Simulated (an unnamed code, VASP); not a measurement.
# One calculation of Hf2Si3, two programs

```xyz
5
Lattice="2.0895 1.2064 5.7222 -2.0895 1.2064 5.7222 0.0000 -2.4128 5.7222" Properties=species:S:1:pos:R:3 pbc="T T T"
Hf    0.0000    0.0000    7.0022
Hf    0.0000    0.0000   10.1645
Si    0.0000    0.0000    0.0000
Si    0.0000    0.0000    2.7963
Si    0.0000    0.0000   14.3704
```

Alike in both runs: functional PBE; k mesh 12 × 12 × 12; occupations gaussian, width 0.1 eV; no spin polarisation.

The unnamed code relaxed the structure, and its values are those at the end. VASP's run is a single point on that final structure, the one shown.

```csv
,VASP,unnamed code
version,VASP 6.6.1,unnamed code
potentials or method,"VASP PAW PBE potentials, release 64 (Hf_pv, Si)","scalar-relativistic, plane waves, PAW"
plane-wave cutoff (eV),520,420
valence electrons in the cell,32,64
```

|  | VASP | unnamed code | unnamed code less VASP |
| --- | --- | --- | --- |
| gap on the k mesh at the Fermi level (eV) | none | none | - |
| pressure (GPa) | -0.3 | 0.0 | +0.30 |
| rms of the force components (eV/Å) | 0.005 | 0.001 | -0.0040 |

A gap of «none» marks a metal or a gap that the smearing closes. VASP's potentials hold 32 valence electrons a cell and the unnamed code's 64, so a difference there can come from the potentials and not from the codes.

Neither program's run includes spin-orbit coupling.

Cost of the runs:

|  | unnamed code | VASP |
| --- | --- | --- |
| wall time | 7.8 min | not given |
| run on | 1 thread | 1 core |
| processor | Intel Xeon Platinum 8488C (Sapphire Rapids) | Intel Xeon 6975P-C (Granite Rapids) |
| launch command | `dft run input.yaml --threads 1 --pin off --max-ram 2560MiB --backend cpu --events-out ev --progress --plain --runs-dir out` | `mpirun -np 1 vasp_std > vasp.out` |

Each time is that of a single run on a host shared with other jobs, which can slow it. The unnamed code's time covers its whole relaxation, of 11 steps. The unnamed code was a development build. These times show the scale of the cost.
